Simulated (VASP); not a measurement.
## NiAgP3O9: single point with PBEsol

System: NiAgP3O9, a slab with vacuum.

```xyz
14
Lattice="-6.3652 0.0000 0.0000 1.6704 5.6801 0.0000 0.0000 0.0000 -21.6945" Properties=species:S:1:pos:R:3 pbc="T T T"
O    -1.3020    3.6063   -9.9637
O    -3.2386    1.8319  -10.4616
O    -0.8961    1.4759  -11.7083
O    -0.4413    4.9342  -11.9305
O    -4.9328    3.6477  -10.4898
O    -4.1266    3.2005   -8.5000
O     0.1942    5.6694   -9.5171
O    -5.7290    1.6382   -9.2774
O    -4.4232    5.1797  -13.1945
P    -0.0065    4.2902  -10.4427
P    -4.6127    2.5711   -9.7642
P    -1.0775    0.1895  -12.5588
Ag   -2.7583    3.4136  -12.6806
Ni   -1.2303    1.8221   -9.9706
```

* Program: VASP 6.6.1
* Task: single point
* Functional: PBEsol
* Potentials or basis: VASP PAW PBE potentials, release 64 (O, P, Ag, Ni)
* Cutoff: 520 eV
* k mesh: 3 × 3 × 1, shifted
* Occupations: gaussian, width 0.0649 eV
* Spin: collinear spin, zero start
* Starting moments: [0.0, 0.0, 0.0, 0.0, 0.0, 0.0, 0.0, 0.0, 0.0, 0.0, 0.0, 0.0, 0.0, 0.0] μB
* Dipole correction: yes
* Further INCAR settings: ALGO = Normal; EDIFF = 1e-07; NBANDS = 62

| Item | Value |
| --- | --- |
| Largest force | 22.436 eV/Å |
| Band gap on the k mesh | 0.48 eV |
| Net moment | 0.00 μB per cell |
| Valence electrons inside the program's atomic spheres | O 5.07, 4.94, 5.18, 5.47, 4.97, 5.04, 4.93 (each value once); P 2.31, 2.65, 2.40; Ag 9.59; Ni 9.28 |

Forces on the atoms (eV/Å):
```
O     2.113   0.646  -0.753
O    -2.538   1.295  -0.484
O    -0.200  -0.091  -1.537
O    -0.872  -3.098   1.751
O    -5.986  13.056 -12.507
O     0.718  -0.162   1.392
O    -0.091  -3.511  -2.459
O    -1.876   0.067  -1.932
O    -2.808   0.620   2.150
P    -3.058   7.593   3.973
P    10.421 -15.448  12.496
P     5.791   1.832  -5.002
Ag   -0.592   0.064   0.611
Ni   -1.021  -2.862   2.302
```

Levels at points of the mesh, in eV from the valence-band top:
Spin up:
```csv
k point,band 43,band 44,band 45,band 46,band 47,band 48
"(0.50, 0.00, 0.00)",-0.50,-0.21,0.00,0.49,0.69,1.64
```
Spin down:
```
           k point  band 43  band 44  band 45  band 46  band 47  band 48
(0.50, 0.00, 0.00)    -0.50    -0.21     0.00     0.49     0.69     1.64
```

It took 22 min on 1 thread of Intel(R) Xeon(R) 6975P-C (Granite Rapids) (shared host), peak memory 1.3 GiB.

Caveat: the PAW data sets were made with another functional, which shifts forces and pressure a little.
